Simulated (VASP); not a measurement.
# ZnAu in VASP: a series of runs

The runs below take ZnAu through single point, with PBEsol.

Everything below comes from runs of VASP 6.6.1. Logs are shortened: lines on timing, memory, paths and dates and some standing lists are left out, and cuts for length are marked.

**1. The cell of the first run**

The structure is cubic, space group Pm-3m (No. 221). Conventional cell: a = 3.147 Å, b = 3.147 Å, c = 3.147 Å, α = 90.00°, β = 90.00°, γ = 90.00°. Within 3.6 Å of Au (site symmetry m-3m) lie 8 Zn at 2.73 Å and 6 Au at 3.15 Å. Zn (site symmetry m-3m) has 8 Au at 2.73 Å and 6 Zn at 3.15 Å within 3.6 Å.

**2. Single point, PBEsol**

INCAR reads:

```
PREC = Accurate ; ENCUT = 500
EDIFF = 1E-6 ; ISMEAR = -1
SIGMA = 0.05 ; LREAL = False
LASPH = True ; NELM = 120
ALGO = Normal ; ISIF = 2
LWAVE = False ; LCHARG = True
GGA = PS ; LELF = True
LVHAR = True ; NBANDS = 18
GGA_COMPAT = False
```

KPOINTS reads:

```
Automatic mesh
0
Gamma
  7 7 7
```

POSCAR reads:

```
ZnAu
1.0
    3.1470000000      0.0000000000      0.0000000000
    0.0000000000      3.1470000000      0.0000000000
    0.0000000000      0.0000000000      3.1470000000
Au Zn
1 1
Direct
    0.0000000000      0.0000000000      0.0000000000
    0.5000000000      0.5000000000      0.5000000000
```

Potentials or basis: VASP PAW PBE potentials, release 64 (Au, Zn).

Command:

```bash
cat potpaw_PBE.64/Au/POTCAR potpaw_PBE.64/Zn/POTCAR > POTCAR
mpirun -np 1 vasp_std > vasp.out
```

OUTCAR:

```text
PREC = Accurate
   ENCUT = 500
   EDIFF = 1E-6
   ISMEAR = -1
   LREAL = False
   LASPH = True
   NELM = 120
   ISIF = 2
   GGA = PS

 ion  position               nearest neighbor table
   1  0.000  0.000  0.000-   2 2.73   2 2.73   2 2.73   2 2.73   2 2.73   2 2.73   2 2.73   2 2.73

   2  0.500  0.500  0.500-   1 2.73   1 2.73   1 2.73   1 2.73   1 2.73   1 2.73   1 2.73   1 2.73

  LATTYP: Found a simple cubic cell.
 ALAT       =     3.1470000000

  Lattice vectors:

 A1 = (   3.1470000000,   0.0000000000,   0.0000000000)
 A2 = (   0.0000000000,   3.1470000000,   0.0000000000)
 A3 = (   0.0000000000,   0.0000000000,   3.1470000000)

Analysis of symmetry for initial positions (statically):
=====================================================================
 Subroutine PRICEL returns:
 Original cell was already a primitive cell.

 Routine SETGRP: Setting up the symmetry group for a
 simple cubic supercell.

 Subroutine GETGRP returns: Found 48 space group operations
 (whereof 48 operations were pure point group operations)
 out of a pool of 48 trial point group operations.

The static configuration has the point symmetry O_h .

Analysis of symmetry for dynamics (positions and initial velocities):
=====================================================================
 Subroutine PRICEL returns:
 Original cell was already a primitive cell.

 Routine SETGRP: Setting up the symmetry group for a
 simple cubic supercell.

 Subroutine GETGRP returns: Found 48 space group operations
 (whereof 48 operations were pure point group operations)
 out of a pool of 48 trial point group operations.

The dynamic configuration has the point symmetry O_h .

 Subroutine INISYM returns: Found 48 space group operations
 (whereof 48 operations are pure point group operations),
 and found     1 'primitive' translations

----------------------------------------------------------------------------------------

                                     Primitive cell

  volume of cell :      31.1667

  direct lattice vectors                    reciprocal lattice vectors
     3.147000000  0.000000000  0.000000000     0.317762949  0.000000000  0.000000000
     0.000000000  3.147000000  0.000000000     0.000000000  0.317762949  0.000000000
     0.000000000  0.000000000  3.147000000     0.000000000  0.000000000  0.317762949

  length of vectors
     3.147000000  3.147000000  3.147000000     0.317762949  0.317762949  0.317762949
[... 73 lines left out ...]
   LASPH  =      T    aspherical Exc in radial PAW
   ENCUT  =  500.0 eV  36.75 Ry    6.06 a.u.   5.74  5.74  5.74*2*pi/ulx,y,z
   NELM   =    120;   NELMIN=  2; NELMDL= -5     # of ELM steps
   EDIFF  = 0.1E-05   stopping-criterion for ELM
   LREAL  =      F    real-space projection
   EDIFFG = 0.1E-04   stopping-criterion for IOM
   NSW    =      0    number of steps for IOM
   IBRION =     -1    ionic relax: 0-MD 1-quasi-New 2-CG
   NFREE  =      0    steps in history (QN), initial steepest desc. (CG)
   ISIF   =      2    stress and relaxation
   ISYM   =      2    0-nonsym 1-usesym 2-fastsym
   POTIM  = 0.5000    time-step for ionic-motion
   TEBEG  =    0.0;   TEEND  =   0.0 temperature during run
   PSTRESS=    0.0 pullay stress
   NELECT =      23.0000    total number of electrons
   NUPDOWN=      -1.0000    fix difference up-down
   EMIN   =  10.00;   EMAX   =-10.00  energy-range for DOS
   EFERMI =   0.00;   METHOD = LEGACY
   ISMEAR =    -1;   SIGMA  =   0.05  broadening in eV -4-tet -1-fermi 0-gaus
   EFERMI_NEDOS =   21; number of points for ismear=-14 and -15
   IALGO  =     38    algorithm
   IMIX   =      4    mixing-type and parameters
     AMIX     =   0.40;   BMIX     =  1.00
     AMIX_MAG =   1.60;   BMIX_MAG =  1.00
  volume/ion in A,a.u.               =      15.58       105.16
  Fermi-wavevector in a.u.,A,eV,Ry     =   1.479406  2.795672 29.778283  2.188642
  Thomas-Fermi vector in A             =   2.593568
   LORBIT       =      0    0 simple, 1 ext, 2 COOP (PROOUT), +10 PAW based schemes
   GGA     = PS    functional components
   LHFCALC =     F    Hartree Fock is set to
   AEXX    =    0.0000 exact exchange contribution
   IVDW    =     0    specifies the selected vdW correction
   LEPSILON=     F    determine dielectric tensor
   LRPA    =     F    only Hartree local field effects (RPA)
 non-spin polarized calculation
  energy-cutoff  :      500.00
  volume of cell :       31.17
 maximum number of plane-waves:       808
 NGX is ok and might be reduce to    24

 number of electron      23.0000000 magnetization

 Free energy of the ion-electron system (eV)
  ---------------------------------------------------
  ext. energy  EPLUGINS =         0.00000000
  ---------------------------------------------------
  free energy    TOTEN  =        -5.96267874 eV

  energy without entropy =       -5.95550566  energy(sigma->0) =       -5.95909220

 E-fermi :   7.0910     XC(G=0): -12.5360

 val. band max:        6.7017371527   @ k =   0.2857   0.0000   0.0000
 cond. band min:       7.1205362590   @ k =   0.4286   0.2857   0.2857
 fundamental gap:      0.4187991064
 Fermi energy:         7.0909586232

 k-point     1 :       0.0000    0.0000    0.0000
  band No.  band energies     occupation
      1      -3.7519      2.00000
      2      -1.1886      2.00000
      3      -1.1886      2.00000
      4      -0.4865      2.00000
      5      -0.4865      2.00000
      6      -0.4865      2.00000
[... 397 lines left out ...]
      5      -0.2393      2.00000
      6       0.4565      2.00000
[... 10 lines left out ...]
     17      13.5345      0.00000
     18      15.1357      0.00000

------------------------ aborting loop because EDIFF is reached ----------------------------------------

  FORCE on cell =-STRESS in cart. coord.  units (eV):
  Direction    XX          YY          ZZ          XY          YZ          ZX
  --------------------------------------------------------------------------------------
  -------------------------------------------------------------------------------------
  Total       -0.5069655     -0.5069655     -0.5069655      0.0000000     -0.0000000      0.0000000
  in kB      -26.0614586    -26.0614586    -26.0614586      0.0000000     -0.0000000      0.0000000
  external PRESSURE =     -26.0614586 kB  Pullay stress =       0.0000000 kB

 VOLUME and BASIS-vectors are now :
 -----------------------------------------------------------------------------
  energy-cutoff  :      500.00
  volume of cell :       31.17
      direct lattice vectors                 reciprocal lattice vectors
     3.147000000  0.000000000  0.000000000     0.317762949  0.000000000  0.000000000
     0.000000000  3.147000000  0.000000000     0.000000000  0.317762949  0.000000000
     0.000000000  0.000000000  3.147000000     0.000000000  0.000000000  0.317762949

 POSITION                                       TOTAL-FORCE (eV/Angst)
 -----------------------------------------------------------------------------------
      0.00000      0.00000      0.00000         0.000000      0.000000      0.000000
      1.57350      1.57350      1.57350         0.000000      0.000000      0.000000
 -----------------------------------------------------------------------------------
    total drift:                                0.000000      0.000000     -0.000000

  FREE ENERGIE OF THE ION-ELECTRON SYSTEM (eV)
  ---------------------------------------------------
  free  energy   TOTEN  =        -5.9626787354 eV

  energy  without entropy=       -5.9555056617  energy(sigma->0) =       -5.95909220
```

It took 6.2 s on 1 thread of Intel Xeon Platinum 8488C (Sapphire Rapids), shared host; peak memory 0.14 GiB.

Results:

```yaml
Free_energy: -5.9627 eV
Pressure: -2.6 GPa
Band_gap_on_the_k_mesh: zero (an odd number of electrons rules out a gap without spin polarisation)
```

Caveat: the PAW data sets were made with another functional, which shifts forces and pressure a little; spin-orbit coupling is left out, which moves the levels of the heavy elements.

**3. Single point, PBEsol**

INCAR reads:

```
ALGO     = Normal         # electronic algorithm
EDIFF    = 1E-6           # SCF threshold, eV
ENCUT    = 500            # plane-wave cutoff, eV
GGA      = PS             # functional
GGA_COMPAT= F            
ISIF     = 2              # what is computed and relaxed
ISMEAR   = -1             # smearing method
LASPH    = T              # aspherical terms in the spheres
LCHARG   = F              # write CHGCAR
LREAL    = F              # projectors in reciprocal space
LWAVE    = F              # write WAVECAR
NBANDS   = 18             # bands
NELM     = 120            # most SCF steps
PREC     = Accurate       # precision mode
SIGMA    = 0.05           # smearing width, eV
```

KPOINTS reads:

```
k-points
0
Gamma
  7 7 7
```

POSCAR reads:

```
ZnAu
1.0
    3.1470000000     -0.0314700000      0.0000000000
   -0.0314700000      3.1470000000      0.0000000000
    0.0000000000      0.0000000000      3.1470000000
Au Zn
1 1
Direct
    0.0000000000      0.0000000000      0.0000000000
    0.5000000000      0.5000000000      0.5000000000
```

Potentials or basis: VASP PAW PBE potentials, release 64 (Au, Zn).

Command:

```bash
cat potpaw_PBE.64/Au/POTCAR potpaw_PBE.64/Zn/POTCAR > POTCAR
mpirun -np 1 vasp_std > vasp.out
```

It took 13 s on 1 thread of Intel Xeon Platinum 8488C (Sapphire Rapids), shared host; peak memory 0.16 GiB.

It converged, with:

```
Free energy            : -5.9620 eV
Pressure               : -2.5 GPa
Band gap on the k mesh : zero (an odd number of electrons rules out a gap without spin polarisation)
```

Stress tensor (GPa, compression positive):
```
-2.51  0.52  0.00
 0.52 -2.51  0.00
 0.00  0.00 -2.63
```

Levels at points of the mesh, in eV from the Fermi level:
```
           k point  band 8  band 9  band 10  band 11  band 12  band 13  band 14  band 15
(0.00, 0.00, 0.00)   -5.58   -3.90    -3.89    -3.89     4.74     4.79     4.85     8.66
```

Caveat: the PAW data sets were made with another functional, which shifts forces and pressure a little; spin-orbit coupling is left out, which moves the levels of the heavy elements.

**4. Single point, PBEsol**

INCAR reads:

```
SYSTEM = ZnAu
ALGO = Normal
EDIFF = 1E-6
ENCUT = 500
GGA = PS
GGA_COMPAT = .False.
ISIF = 2
ISMEAR = -1
LASPH = .True.
LCHARG = .False.
LREAL = .False.
LWAVE = .False.
NBANDS = 18
NELM = 120
PREC = Accurate
SIGMA = 0.05
```

KPOINTS reads:

```
k-points
0
Gamma
  7 7 7
  0 0 0
```

POSCAR reads:

```
ZnAu
1.0
    3.1470000000     -0.0157350000      0.0000000000
   -0.0157350000      3.1470000000      0.0000000000
    0.0000000000      0.0000000000      3.1470000000
Au Zn
1 1
Direct
    0.0000000000      0.0000000000      0.0000000000
    0.5000000000      0.5000000000      0.5000000000
```

Potentials or basis: VASP PAW PBE potentials, release 64 (Au, Zn).

Command:

```bash
cat potpaw_PBE.64/Au/POTCAR potpaw_PBE.64/Zn/POTCAR > POTCAR
mpirun -np 1 vasp_std > vasp.out
```

OUTCAR:

```text
SYSTEM = ZnAu
   EDIFF = 1E-6
   ENCUT = 500
   GGA = PS
   ISIF = 2
   ISMEAR = -1
   LASPH = .True.
   LREAL = .False.
   NELM = 120
   PREC = Accurate

 ion  position               nearest neighbor table
   1  0.000  0.000  0.000-   2 2.72   2 2.72   2 2.72   2 2.72   2 2.73   2 2.73   2 2.73   2 2.73

   2  0.500  0.500  0.500-   1 2.72   1 2.72   1 2.72   1 2.72   1 2.73   1 2.73   1 2.73   1 2.73

  LATTYP: Found a base centered orthorhombic cell.
 ALAT       =     4.4282774304
 B/A-ratio  =     1.0100502513
 C/A-ratio  =     0.7106600816

  Lattice vectors:

 A1 = (   3.1470000000,  -0.0157350000,   0.0000000000)
 A2 = (  -0.0157350000,   3.1470000000,   0.0000000000)
 A3 = (   0.0000000000,   0.0000000000,   3.1470000000)

Analysis of symmetry for initial positions (statically):
=====================================================================
 Subroutine PRICEL returns:
 Original cell was already a primitive cell.

 Routine SETGRP: Setting up the symmetry group for a
 base centered orthorhombic supercell.

 Subroutine GETGRP returns: Found  8 space group operations
 (whereof  8 operations were pure point group operations)
[... 160 lines left out ...]

  energy without entropy =       -5.95599306  energy(sigma->0) =       -5.95926725

 E-fermi :   7.0873     XC(G=0): -12.5361

 val. band max:        7.0870108099   @ k =  -0.2857   0.2857   0.4286
 cond. band min:       7.1542916600   @ k =   0.2857   0.2857   0.4286
 fundamental gap:      0.0672808501
 Fermi energy:         7.0873001906

 k-point     1 :       0.0000    0.0000    0.0000
  band No.  band energies     occupation
      1      -3.7519      2.00000
      2      -1.1888      2.00000
      3      -1.1883      2.00000
      4      -0.5020      2.00000
      5      -0.4867      2.00000
      6      -0.4714      2.00000
[... 481 lines left out ...]
      5      -0.5016      2.00000
      6       0.0775      2.00000
[... 10 lines left out ...]
     17      20.9157      0.00000
     18      21.7873      0.00000

 [... further k-points ...]

------------------------ aborting loop because EDIFF is reached ----------------------------------------

  FORCE on cell =-STRESS in cart. coord.  units (eV):
  Direction    XX          YY          ZZ          XY          YZ          ZX
  --------------------------------------------------------------------------------------
  -------------------------------------------------------------------------------------
  Total       -0.5021779     -0.5021779     -0.5090329      0.0304777      0.0000000      0.0000000
  in kB      -25.8159898    -25.8159898    -26.1683927      1.5668008      0.0000000      0.0000000
  external PRESSURE =     -25.9334575 kB  Pullay stress =       0.0000000 kB

 VOLUME and BASIS-vectors are now :
 -----------------------------------------------------------------------------
  energy-cutoff  :      500.00
  volume of cell :       31.17
      direct lattice vectors                 reciprocal lattice vectors
     3.147000000 -0.015735000  0.000000000     0.317770893  0.001588854  0.000000000
    -0.015735000  3.147000000  0.000000000     0.001588854  0.317770893  0.000000000
     0.000000000  0.000000000  3.147000000     0.000000000  0.000000000  0.317762949

 POSITION                                       TOTAL-FORCE (eV/Angst)
 -----------------------------------------------------------------------------------
      0.00000      0.00000      0.00000         0.000000      0.000000      0.000000
      1.56563      1.56563      1.57350        -0.000000      0.000000      0.000000
 -----------------------------------------------------------------------------------
    total drift:                                0.000000      0.000000     -0.000000

  FREE ENERGIE OF THE ION-ELECTRON SYSTEM (eV)
  ---------------------------------------------------
  free  energy   TOTEN  =        -5.9625414434 eV

  energy  without entropy=       -5.9559930650  energy(sigma->0) =       -5.95926725
```

stdout:

```text
POSCAR found type information on POSCAR AuZn
 POSCAR found :  2 types and       2 ions
 scaLAPACK will be used
 -----------------------------------------------------------------------------
|                                                                             |
|                                                                             |
|     You enforced a specific xc type in the INCAR file but a different       |
|     I HOPE YOU KNOW WHAT YOU ARE DOING!                                     |
|                                                                             |
 -----------------------------------------------------------------------------

 LDA part: xc-table for (Slater+PW92), standard interpolation
 POSCAR, INCAR and KPOINTS ok, starting setup
 FFT: planning ... GRIDC
 FFT: planning ... GRID_SOFT
 FFT: planning ... GRID
 WAVECAR not read
 entering main loop
```

Wall time 12 s (1 thread of Intel Xeon Platinum 8488C (Sapphire Rapids), shared host); peak memory 0.16 GiB.

What came out:

| Quantity | Value |
| --- | --- |
| Free energy | -5.9625 eV |
| Pressure | -2.6 GPa |
| Band gap on the k mesh | zero (an odd number of electrons rules out a gap without spin polarisation) |

Stress tensor (GPa, compression positive):
```
-2.58  0.16  0.00
 0.16 -2.58  0.00
 0.00  0.00 -2.62
```

Levels at points of the mesh, in eV from the Fermi level:
```csv
k point,band 7,band 8,band 9,band 10,band 11,band 12,band 13,band 14,band 15,band 16
"(0.00, 0.00, 0.00)",-5.59,-5.59,-3.91,-3.91,-3.90,4.75,4.78,4.81,8.65,11.95
```

Caveat: the PAW data sets were made with another functional, which shifts forces and pressure a little; spin-orbit coupling is left out, which moves the levels of the heavy elements.

**5. Summary**

| cell | gap on the mesh (eV) | pressure (GPa) |
| --- | --- | --- |
| a = 3.147 Å, 2 atoms | none | -2.6 |
| a = 3.147 Å, angles 90.0, 90.0, 91.1°, 2 atoms | none | -2.5 |
| a = 3.147 Å, angles 90.0, 90.0, 90.6°, 2 atoms | none | -2.6 |

Alike in all rows: task single point; level PBEsol; potentials or basis VASP PAW PBE potentials, release 64 (Au, Zn); no spin polarisation; k mesh 7 × 7 × 7; cutoff (eV) 500; smearing fermi-dirac 0.05 eV.

Caveats: the PAW data sets were made with another functional, which shifts forces and pressure a little; spin-orbit coupling is left out, which moves the levels of the heavy elements.

Absolute energies hang on the potentials; compare differences alone.

The gap in the log of VASP goes by the Fermi energy; the results here count the filled bands.